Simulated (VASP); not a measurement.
# Li2O (Fm-3m) in VASP: further runs

The runs below take Li2O through single point, with PBEsol.

Program: VASP 6.6.1. These are calculated values, not measurements. Logs are shortened: lines on timing, memory, paths and dates and some standing lists are left out, and cuts for length are marked.

### Step 1. The cell of the first run

The structure is cubic, space group Fm-3m (No. 225). The conventional cell has a = 4.654 Å, b = 4.654 Å, c = 4.654 Å, α = 90.00°, β = 90.00°, γ = 90.00°. Within 2.7 Å of O (site symmetry m-3m) lie 8 Li at 2.02 Å. Within 2.7 Å of Li (site symmetry -43m) lie 4 O at 2.02 Å and 6 Li at 2.33 Å.

### Step 2. Single point, PBEsol

Input file INCAR:

```
SYSTEM = Li2O
  ALGO = Normal
  EDIFF = 1E-6
  ENCUT = 750
  GGA = PS
  GGA_COMPAT = .False.
  ISIF = 2
  ISMEAR = -1
  LASPH = .True.
  LCHARG = .False.
  LREAL = .False.
  LWAVE = .False.
  NBANDS = 13
  NELM = 120
  PREC = Accurate
  SIGMA = 0.05
```

Input file KPOINTS:

```
k-points
0
Gamma
  10 10 10
  0 0 0
```

Input file POSCAR:

```
Li2O
1.0
    0.0000000000      2.3268543819      2.3268543819
    2.3268543819      0.0000000000      2.3268543819
    2.3268543819      2.3268543819      0.0000000000
O Li
1 2
Direct
    0.0000000000      0.0000000000      0.0000000000
    0.2500000000      0.2500000000      0.2500000000
    0.7500000000      0.7500000000      0.7500000000
```

Potentials or basis: VASP PAW PBE potentials, release 64 (O, Li_sv).

The run is started by

```sh
$ cat potpaw_PBE.64/O/POTCAR potpaw_PBE.64/Li_sv/POTCAR > POTCAR
$ mpirun -np 1 vasp_std > vasp.out
```

OUTCAR:

```text
SYSTEM = Li2O
   EDIFF = 1E-6
   ENCUT = 750
   GGA = PS
   ISIF = 2
   ISMEAR = -1
   LASPH = .True.
   LREAL = .False.
   NELM = 120
   PREC = Accurate

 ion  position               nearest neighbor table
   1  0.000  0.000  0.000-   3 2.02   3 2.02   3 2.02   2 2.02   3 2.02   2 2.02   2 2.02   2 2.02

   2  0.250  0.250  0.250-   1 2.02   1 2.02   1 2.02   1 2.02   3 2.33   3 2.33   3 2.33   3 2.33
                             3 2.33   3 2.33
   3  0.750  0.750  0.750-   1 2.02   1 2.02   1 2.02   1 2.02   2 2.33   2 2.33   2 2.33   2 2.33
                             2 2.33   2 2.33

  LATTYP: Found a face centered cubic cell.
 ALAT       =     4.6537087638

  Lattice vectors:

 A1 = (   0.0000000000,   2.3268543819,   2.3268543819)
 A2 = (   2.3268543819,   0.0000000000,   2.3268543819)
 A3 = (   2.3268543819,   2.3268543819,   0.0000000000)

Analysis of symmetry for initial positions (statically):
=====================================================================
 Subroutine PRICEL returns:
 Original cell was already a primitive cell.

 Routine SETGRP: Setting up the symmetry group for a
 face centered cubic supercell.

 Subroutine GETGRP returns: Found 48 space group operations
 (whereof 48 operations were pure point group operations)
 out of a pool of 48 trial point group operations.

The static configuration has the point symmetry O_h .

Analysis of symmetry for dynamics (positions and initial velocities):
=====================================================================
 Subroutine PRICEL returns:
 Original cell was already a primitive cell.

 Routine SETGRP: Setting up the symmetry group for a
 face centered cubic supercell.

 Subroutine GETGRP returns: Found 48 space group operations
 (whereof 48 operations were pure point group operations)
 out of a pool of 48 trial point group operations.

The dynamic configuration has the point symmetry O_h .

 Subroutine INISYM returns: Found 48 space group operations
 (whereof 48 operations are pure point group operations),
 and found     1 'primitive' translations

----------------------------------------------------------------------------------------

                                     Primitive cell

  volume of cell :      25.1963

  direct lattice vectors                    reciprocal lattice vectors
     0.000000000  2.326854382  2.326854382    -0.214882377  0.214882377  0.214882377
     2.326854382  0.000000000  2.326854382     0.214882377 -0.214882377  0.214882377
     2.326854382  2.326854382  0.000000000     0.214882377  0.214882377 -0.214882377

  length of vectors
     3.290669025  3.290669025  3.290669025     0.372187194  0.372187194  0.372187194

  position of ions in fractional coordinates (direct lattice)
     0.000000000  0.000000000  0.000000000
     0.250000000  0.250000000  0.250000000
     0.750000000  0.750000000  0.750000000

  ion indices of the primitive-cell ions
   primitive index   ion index
                 1           1
                 2           2
                 3           3

----------------------------------------------------------------------------------------

 KPOINTS: k-points

Automatic generation of k-mesh.
 Grid dimensions read from file:
 generate k-points for:   10   10   10

 Generating k-lattice:

  Cartesian coordinates                     Fractional coordinates (reciprocal lattice)
    -0.021488238  0.021488238  0.021488238     0.100000000  0.000000000  0.000000000
     0.021488238 -0.021488238  0.021488238     0.000000000  0.100000000  0.000000000
     0.021488238  0.021488238 -0.021488238     0.000000000  0.000000000  0.100000000

  Length of vectors
     0.037218719  0.037218719  0.037218719

  Shift w.r.t. Gamma in fractional coordinates (k-lattice)
     0.000000000  0.000000000  0.000000000

 Subroutine IBZKPT returns following result:
 ===========================================

 Found     47 irreducible k-points:

 Following reciprocal coordinates:
            Coordinates               Weight
  0.000000  0.000000  0.000000      1.000000
  0.100000  0.000000  0.000000      8.000000
  0.200000  0.000000  0.000000      8.000000
  0.300000  0.000000  0.000000      8.000000
  0.400000  0.000000  0.000000      8.000000
  0.500000  0.000000  0.000000      4.000000
[... 16 lines left out ...]
  0.300000  0.300000  0.000000      6.000000
  0.400000  0.300000  0.000000     24.000000
 [... further k-points ...]
   k-points           NKPTS =     47   k-points in BZ     NKDIM =     47   number of bands    NBANDS=     13
   number of dos      NEDOS =    301   number of ions     NIONS =      3
   total plane-waves  NPLWV =  27000
   dimension x,y,z NGX =    30 NGY =   30 NGZ =   30
   dimension x,y,z NGXF=    60 NGYF=   60 NGZF=   60
   ions per type =               1   2
   NGX,Y,Z   is equivalent  to a cutoff of  15.16, 15.16, 15.16 a.u.
   NGXF,Y,Z  is equivalent  to a cutoff of  30.31, 30.31, 30.31 a.u.
 SYSTEM =  Li2O
   PREC   = accura    normal or accurate (medium, high low for compatibility)
   ISTART =      0    job   : 0-new  1-cont  2-samecut
   ICHARG =      2    charge: 1-file 2-atom 10-const
   ISPIN  =      1    spin polarized calculation?
   LNONCOLLINEAR =      F non collinear calculations
   LSORBIT =      F    spin-orbit coupling
   LASPH  =      T    aspherical Exc in radial PAW
   ENCUT  =  750.0 eV  55.12 Ry    7.42 a.u.   7.35  7.35  7.35*2*pi/ulx,y,z
   NELM   =    120;   NELMIN=  2; NELMDL= -5     # of ELM steps
   EDIFF  = 0.1E-05   stopping-criterion for ELM
   LREAL  =      F    real-space projection
   EDIFFG = 0.1E-04   stopping-criterion for IOM
   NSW    =      0    number of steps for IOM
   IBRION =     -1    ionic relax: 0-MD 1-quasi-New 2-CG
   NFREE  =      0    steps in history (QN), initial steepest desc. (CG)
   ISIF   =      2    stress and relaxation
   ISYM   =      2    0-nonsym 1-usesym 2-fastsym
   POTIM  = 0.5000    time-step for ionic-motion
   TEBEG  =    0.0;   TEEND  =   0.0 temperature during run
   PSTRESS=    0.0 pullay stress
   NELECT =      12.0000    total number of electrons
   NUPDOWN=      -1.0000    fix difference up-down
   EMIN   =  10.00;   EMAX   =-10.00  energy-range for DOS
   EFERMI =   0.00;   METHOD = LEGACY
   ISMEAR =    -1;   SIGMA  =   0.05  broadening in eV -4-tet -1-fermi 0-gaus
   EFERMI_NEDOS =   21; number of points for ismear=-14 and -15
   IALGO  =     38    algorithm
   IMIX   =      4    mixing-type and parameters
     AMIX     =   0.40;   BMIX     =  1.00
     AMIX_MAG =   1.60;   BMIX_MAG =  1.00
  volume/ion in A,a.u.               =       8.40        56.68
  Fermi-wavevector in a.u.,A,eV,Ry     =   1.278467  2.415951 22.238406  1.634477
  Thomas-Fermi vector in A             =   2.411008
   LORBIT       =      0    0 simple, 1 ext, 2 COOP (PROOUT), +10 PAW based schemes
   GGA     = PS    functional components
   LHFCALC =     F    Hartree Fock is set to
   AEXX    =    0.0000 exact exchange contribution
   IVDW    =     0    specifies the selected vdW correction
   LEPSILON=     F    determine dielectric tensor
   LRPA    =     F    only Hartree local field effects (RPA)
 non-spin polarized calculation
  energy-cutoff  :      750.00
  volume of cell :       25.20
 maximum number of plane-waves:      1211
 NGX is ok and might be reduce to    30
   NGX = 15   NGY = 15   NGZ = 15

 number of electron      11.9999997 magnetization

 Free energy of the ion-electron system (eV)
  ---------------------------------------------------
  ext. energy  EPLUGINS =         0.00000000
  ---------------------------------------------------
  free energy    TOTEN  =       -14.74591933 eV

  energy without entropy =      -14.74591933  energy(sigma->0) =      -14.74591933

 E-fermi :   2.1114     XC(G=0):  -9.8274

 val. band max:        1.1066012166   @ k =   0.0000   0.0000   0.0000
 cond. band min:       5.8902053456   @ k =   0.5000   0.5000   0.0000
 fundamental gap:      4.7836041291
 Fermi energy:         2.1113921486

 k-point     1 :       0.0000    0.0000    0.0000
  band No.  band energies     occupation
      1     -41.2040      2.00000
      2     -40.8779      2.00000
      3     -14.2115      2.00000
      4       1.1066      2.00000
      5       1.1066      2.00000
      6       1.1066      2.00000
      7       6.1040      0.00000
      8      12.7909      0.00000
      9      12.7910      0.00000
     10      12.7910      0.00000
     11      19.7127      0.00000
     12      19.7127      0.00000
     13      19.7127      0.00000

 k-point     2 :       0.1000    0.0000    0.0000
  band No.  band energies     occupation
      1     -41.1948      2.00000
      2     -40.8847      2.00000
      3     -14.1922      2.00000
      4       0.7642      2.00000
      5       1.0601      2.00000
      6       1.0601      2.00000
      7       6.3828      0.00000
      8      12.8020      0.00000
      9      12.9330      0.00000
     10      12.9330      0.00000
     11      18.7188      0.00000
     12      18.7188      0.00000
     13      20.0373      0.00000

 k-point     3 :       0.2000    0.0000    0.0000
  band No.  band energies     occupation
      1     -41.1682      2.00000
      2     -40.9048      2.00000
      3     -14.1391      2.00000
      4      -0.0175      2.00000
      5       0.9435      2.00000
      6       0.9435      2.00000
      7       7.0821      0.00000
      8      12.7085      0.00000
      9      13.1954      0.00000
     10      13.1954      0.00000
     11      17.7309      0.00000
     12      17.7309      0.00000
     13      20.9039      0.00000
[... 305 lines left out ...]
 k-point    23 :       0.3000    0.3000    0.0000
  band No.  band energies     occupation
      1     -41.1205      2.00000
      2     -40.9383      2.00000
      3     -14.0340      2.00000
      4      -0.1694      2.00000
      5       0.1726      2.00000
      6       0.1726      2.00000
      7       6.7986      0.00000
      8      13.6346      0.00000
      9      13.6346      0.00000
     10      14.5927      0.00000
     11      14.9587      0.00000
     12      22.1799      0.00000
     13      23.9627      0.00000

 k-point    24 :       0.4000    0.3000    0.0000
  band No.  band energies     occupation
      1     -41.0973      2.00000
      2     -40.9562      2.00000
      3     -13.9912      2.00000
      4      -0.5374      2.00000
      5       0.0363      2.00000
      6       0.0772      2.00000
      7       6.7741      0.00000
      8      13.4213      0.00000
      9      13.8327      0.00000
     10      14.8873      0.00000
     11      15.7327      0.00000
     12      21.8240      0.00000
     13      22.8370      0.00000

 [... further k-points ...]
[... 5 lines left out ...]
  --------------------------------------------------------------------------------------
  -------------------------------------------------------------------------------------
  Total       -0.5665348     -0.5665348     -0.5665348      0.0000000     -0.0000000      0.0000000
  in kB      -36.0246334    -36.0246334    -36.0246334      0.0000000     -0.0000000      0.0000000
  external PRESSURE =     -36.0246334 kB  Pullay stress =       0.0000000 kB

 VOLUME and BASIS-vectors are now :
 -----------------------------------------------------------------------------
  energy-cutoff  :      750.00
  volume of cell :       25.20
      direct lattice vectors                 reciprocal lattice vectors
     0.000000000  2.326854382  2.326854382    -0.214882377  0.214882377  0.214882377
     2.326854382  0.000000000  2.326854382     0.214882377 -0.214882377  0.214882377
     2.326854382  2.326854382  0.000000000     0.214882377  0.214882377 -0.214882377

 POSITION                                       TOTAL-FORCE (eV/Angst)
 -----------------------------------------------------------------------------------
      0.00000      0.00000      0.00000        -0.000000     -0.000000     -0.000000
      1.16343      1.16343      1.16343        -0.000000     -0.000000     -0.000000
      3.49028      3.49028      3.49028         0.000000      0.000000      0.000000
 -----------------------------------------------------------------------------------
    total drift:                                0.000000     -0.000000      0.000000

  FREE ENERGIE OF THE ION-ELECTRON SYSTEM (eV)
  ---------------------------------------------------
  free  energy   TOTEN  =       -14.7459193274 eV

  energy  without entropy=      -14.7459193273  energy(sigma->0) =      -14.74591933
```

Wall time 22 s (1 thread of Intel Xeon Platinum 8488C (Sapphire Rapids), shared host); peak memory 0.17 GiB.

What came out:

| Quantity | Value |
| --- | --- |
| Free energy | -14.7459 eV |
| Pressure | -3.6 GPa |
| Band gap on the k mesh | 4.78 eV (least direct gap 5.00 eV) |

Levels at points of the mesh, in eV from the valence-band top:
| k point | band 2 | band 3 | band 4 | band 5 | band 6 | band 7 | band 8 | band 9 | band 10 | band 11 |
| --- | --- | --- | --- | --- | --- | --- | --- | --- | --- | --- |
| (0.00, 0.00, 0.00) | -41.98 | -15.32 | 0.00 | 0.00 | 0.00 | 5.00 | 11.68 | 11.68 | 11.68 | 18.61 |
| (0.50, 0.00, 0.00) | -42.13 | -15.09 | -2.76 | -0.44 | -0.44 | 8.94 | 9.51 | 11.81 | 11.81 | 17.45 |
| (0.50, 0.50, 0.00) | -42.08 | -15.05 | -1.60 | -1.36 | -1.36 | 4.78 | 13.21 | 13.21 | 14.34 | 15.41 |

Caveat: the cell stands under tension; the PAW data sets were made with another functional, which shifts forces and pressure a little. A k mesh can miss the band edges.

### Step 3. Single point, PBEsol

This run uses another cell than the first one, of 8.57 Å³/atom.

Input file INCAR:

```
PREC = Accurate
ENCUT = 750
EDIFF = 1E-6
ISMEAR = -1
SIGMA = 0.05
LREAL = F
LASPH = T
NELM = 120
ALGO = Normal
ISIF = 2
LWAVE = F
LCHARG = T
GGA = PS
LELF = T
LVHAR = T
NBANDS = 13
GGA_COMPAT = F
```

Input file KPOINTS:

```
regular mesh
0
Gamma
  10 10 10
```

Input file POSCAR:

```
Li2O
1.0
    0.0000000000      2.3422644627      2.3422644627
    2.3422644627      0.0000000000      2.3422644627
    2.3422644627      2.3422644627      0.0000000000
O Li
1 2
Direct
    0.0000000000      0.0000000000      0.0000000000
    0.2500000000      0.2500000000      0.2500000000
    0.7500000000      0.7500000000      0.7500000000
```

Potentials or basis: VASP PAW PBE potentials, release 64 (O, Li_sv).

The run is started by

```sh
$ cat potpaw_PBE.64/O/POTCAR potpaw_PBE.64/Li_sv/POTCAR > POTCAR
$ mpirun -np 1 vasp_std > vasp.out
```

OUTCAR:

```text
PREC = Accurate
   ENCUT = 750
   EDIFF = 1E-6
   ISMEAR = -1
   LREAL = F
   LASPH = T
   NELM = 120
   ISIF = 2
   GGA = PS

 ion  position               nearest neighbor table
   1  0.000  0.000  0.000-   3 2.03   3 2.03   3 2.03   2 2.03   3 2.03   2 2.03   2 2.03   2 2.03

   2  0.250  0.250  0.250-   1 2.03   1 2.03   1 2.03   1 2.03   3 2.34   3 2.34   3 2.34   3 2.34
                             3 2.34   3 2.34
   3  0.750  0.750  0.750-   1 2.03   1 2.03   1 2.03   1 2.03   2 2.34   2 2.34   2 2.34   2 2.34
                             2 2.34   2 2.34

  LATTYP: Found a face centered cubic cell.
 ALAT       =     4.6845289254

  Lattice vectors:

 A1 = (   0.0000000000,   2.3422644627,   2.3422644627)
 A2 = (   2.3422644627,   0.0000000000,   2.3422644627)
 A3 = (   2.3422644627,   2.3422644627,   0.0000000000)

Analysis of symmetry for initial positions (statically):
=====================================================================
 Subroutine PRICEL returns:
 Original cell was already a primitive cell.

 Routine SETGRP: Setting up the symmetry group for a
 face centered cubic supercell.

[... 176 lines left out ...]
  band No.  band energies     occupation
      1     -41.3440      2.00000
      2     -41.0380      2.00000
      3     -14.2798      2.00000
      4       1.0068      2.00000
      5       1.0068      2.00000
      6       1.0068      2.00000
      7       5.8635      0.00000
      8      12.5824      0.00000
      9      12.5825      0.00000
     10      12.5825      0.00000
     11      19.4110      0.00000
     12      19.4110      0.00000
     13      19.4110      0.00000
[... 354 lines left out ...]
  band No.  band energies     occupation
      1     -41.2442      2.00000
      2     -41.1118      2.00000
      3     -14.0612      2.00000
      4      -0.6129      2.00000
      5      -0.0376      2.00000
      6      -0.0032      2.00000
      7       6.6088      0.00000
      8      13.1492      0.00000
      9      13.5742      0.00000
     10      14.5761      0.00000
     11      15.4459      0.00000
     12      21.4323      0.00000
     13      22.4868      0.00000

 [... further k-points ...]
[... 5 lines left out ...]
  --------------------------------------------------------------------------------------
  -------------------------------------------------------------------------------------
  Total       -0.7918055     -0.7918055     -0.7918055      0.0000000      0.0000000      0.0000000
  in kB      -49.3618374    -49.3618374    -49.3618374      0.0000000      0.0000000      0.0000000
  external PRESSURE =     -49.3618374 kB  Pullay stress =       0.0000000 kB

 VOLUME and BASIS-vectors are now :
 -----------------------------------------------------------------------------
  energy-cutoff  :      750.00
  volume of cell :       25.70
      direct lattice vectors                 reciprocal lattice vectors
     0.000000000  2.342264463  2.342264463    -0.213468636  0.213468636  0.213468636
     2.342264463  0.000000000  2.342264463     0.213468636 -0.213468636  0.213468636
     2.342264463  2.342264463  0.000000000     0.213468636  0.213468636 -0.213468636

 POSITION                                       TOTAL-FORCE (eV/Angst)
 -----------------------------------------------------------------------------------
      0.00000      0.00000      0.00000        -0.000000      0.000000     -0.000000
      1.17113      1.17113      1.17113        -0.000000     -0.000000     -0.000000
      3.51340      3.51340      3.51340         0.000000      0.000000      0.000000
 -----------------------------------------------------------------------------------
    total drift:                                0.000000     -0.000000      0.000000

  FREE ENERGIE OF THE ION-ELECTRON SYSTEM (eV)
  ---------------------------------------------------
  free  energy   TOTEN  =       -14.7333831816 eV

  energy  without entropy=      -14.7333831816  energy(sigma->0) =      -14.73338318
```

OSZICAR:

```text
N       E                     dE             d eps       ncg     rms          rms(c)
DAV:   1     0.543414008862E+02    0.54341E+02   -0.71025E+03  1222   0.126E+03
DAV:   2    -0.105361719517E+02   -0.64878E+02   -0.61399E+02  1488   0.255E+02
DAV:   3    -0.162595939451E+02   -0.57234E+01   -0.56697E+01  2248   0.553E+01
DAV:   4    -0.163404209438E+02   -0.80827E-01   -0.80807E-01  1407   0.731E+00
DAV:   5    -0.163415264061E+02   -0.11055E-02   -0.11055E-02  1786   0.590E-01    0.697E+00
DAV:   6    -0.148010962310E+02    0.15404E+01   -0.76022E+00  1307   0.142E+01    0.289E+00
DAV:   7    -0.147492609214E+02    0.51835E-01   -0.20787E-01  1507   0.309E+00    0.147E+00
DAV:   8    -0.147349780935E+02    0.14283E-01   -0.72086E-02  1287   0.256E+00    0.420E-01
DAV:   9    -0.147331400559E+02    0.18380E-02   -0.58169E-03  1612   0.650E-01    0.124E-01
DAV:  10    -0.147334094083E+02   -0.26935E-03   -0.56835E-04  1417   0.205E-01    0.513E-02
DAV:  11    -0.147333827364E+02    0.26672E-04   -0.56394E-05  1568   0.795E-02    0.117E-02
DAV:  12    -0.147333831816E+02   -0.44523E-06   -0.55062E-06  1544   0.259E-02
   1 F= -.14733383E+02 E0= -.14733383E+02  d E =-.326114E-10
```

It took 24 s on 1 thread of Intel Xeon Platinum 8488C (Sapphire Rapids), shared host; peak memory 0.17 GiB.

Results:

```
Free energy            : -14.7334 eV
Pressure               : -4.9 GPa
Band gap on the k mesh : 4.75 eV (least direct gap 4.86 eV)
```

Levels at points of the mesh, in eV from the valence-band top:
| k point | band 4 | band 5 | band 6 | band 7 | band 8 | band 9 |
| --- | --- | --- | --- | --- | --- | --- |
| (0.00, 0.00, 0.00) | 0.00 | 0.00 | 0.00 | 4.86 | 11.58 | 11.58 |
| (0.50, 0.00, 0.00) | -2.71 | -0.43 | -0.43 | 8.82 | 9.32 | 11.70 |
| (0.50, 0.50, 0.00) | -1.58 | -1.33 | -1.33 | 4.75 | 13.03 | 13.03 |

Caveat: the cell stands under tension; the PAW data sets were made with another functional, which shifts forces and pressure a little. A k mesh can miss the band edges.

(Continued in part 2 of 2.)
